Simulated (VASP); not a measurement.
Write the native input for VASP 6.6.1 that does the following.

* Task: single point
* Functional: PBE
* Potentials or basis: VASP PAW PBE potentials, release 64 (C)
* Cutoff: 600 eV
* k mesh: 12 × 12 × 12
* Occupations: gaussian, width 0.02 eV
* Spin: no spin polarisation
* Dipole correction: no
* Further INCAR settings: ALGO = Normal; EDIFF = 1e-06; NBANDS = 11

The structure of C lies in POSCAR:

```
C
1.0
    0.0000000000      1.7858130187      1.7858130187
    1.7858130187      0.0000000000      1.7858130187
    1.7858130187      1.7858130187      0.0000000000
C
2
Direct
    0.0000000000      0.0000000000      0.0000000000
    0.2500000000      0.2500000000      0.2500000000
```

One way to write it, as run:

INCAR

```
PREC = Accurate
ENCUT = 600
EDIFF = 1E-6
ISMEAR = 0
SIGMA = 0.02
LREAL = F
LASPH = T
NELM = 120
ALGO = Normal
ISIF = 2
LWAVE = F
LCHARG = T
GGA = PE
LELF = T
LVHAR = T
NBANDS = 11
GGA_COMPAT = F
```

KPOINTS

```
Automatic mesh
0
Gamma
  12 12 12
```

Potentials or basis: VASP PAW PBE potentials, release 64 (C).

The run is started by

```bash
$ cat potpaw_PBE.64/C/POTCAR > POTCAR
$ mpirun -np 1 vasp_std > vasp.out
```

Results of the run:

| Property | Result |
| --- | --- |
| Pressure | 0.0 GPa |
| Band gap on the k mesh | 4.14 eV (least direct gap 5.58 eV) |

It took 5.6 s on 1 thread of Intel Xeon 8481C, on a shared host, peak memory 0.12 GiB.
